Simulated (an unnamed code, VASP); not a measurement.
SiC in VASP and in the unnamed code

Contents of INCAR:

```
SYSTEM = SiC
ALGO = Normal
DIPOL = 0.5 0.5 0.500
EDIFF = 1E-6
ENCUT = 520
GGA = PE
GGA_COMPAT = .FALSE.
IDIPOL = 3
ISIF = 2
ISMEAR = 0
IVDW = 12
LASPH = .TRUE.
LCHARG = .FALSE.
LDIPOL = .TRUE.
LREAL = .FALSE.
LWAVE = .FALSE.
NBANDS = 11
NELM = 120
NELMDL = -8
PREC = Accurate
SIGMA = 0.02
```

The input KPOINTS:

```
k-points
0
G
  9 9 1
  0 0 0
```

Contents of POSCAR:

```
SiC
1.0
    2.9760000000      0.0000000000      0.0000000000
   -1.4880000000      2.5772916017      0.0000000000
    0.0000000000      0.0000000000     28.0000000000
C Si
1 1
Direct
    0.3333333333      0.6666666667      0.5076607143
    0.6666666667      0.3333333333      0.4923392857
```

Input for the unnamed code:

```yaml
crystal:
  lattice:
    - [2.976, 0.0, 0.0]
    - [-1.488, 2.5772916017, 0.0]
    - [0.0, 0.0, 28.0]
  atoms:
    - { symbol: C, position: [0.3333333333, 0.6666666667, 0.5076607143] }
    - { symbol: Si, position: [0.6666666667, 0.3333333333, 0.4923392857] }
  periodic: [true, true, false]
basis:
  ecutwfc: 420
kpoints:
  mp_grid: { grid: [9, 9, 1] }
hamiltonian:
  xc: pbe
  dispersion: d3bj
scf:
  occupations: { method: gaussian, width: 0.02 }
output:
  forces: true
  stress: true
  eigenvalues: true
```

Alike in both runs: task single point; functional PBE; dispersion D3(BJ); k mesh 9 × 9 × 1; occupations gaussian, width 0.02 eV; no spin polarisation.

|  | VASP | unnamed code |
| --- | --- | --- |
| version | VASP 6.6.1 | unnamed code |
| potentials or method | VASP PAW PBE potentials, release 64 (C, Si), cutoff 520 eV | scalar-relativistic, plane waves, PAW |
| valence electrons in the cell | 8 | 8 |

```csv
,VASP,unnamed code,unnamed code less VASP
gap on the k mesh at the Fermi level (eV),1.86,1.87,+0.011
least direct gap on the mesh (eV),1.97,1.99,+0.013
rms of the force components (eV/Å),1.213,1.204,-0.0092
```

Atom by atom the forces differ by 0.009 eV/Å (rms over components).

How long it took:

|  | VASP | unnamed code |
| --- | --- | --- |
| wall time | not given | 1 s |
| run on | 1 core | 4 threads |
| processor | Intel Xeon Platinum 8559C (Emerald Rapids) | Intel Xeon 6975P-C (Granite Rapids) |
| launch command | `mpirun -np 1 vasp_std > vasp.out` | `dft run input.yaml --threads 4 --pin off --max-ram 12288MiB --backend cpu --events-out ev --progress --plain --runs-dir out` |

Each run was timed once on a shared host, so it is rough. A run may also have computed things that aren't shown. The unnamed code was a development build.
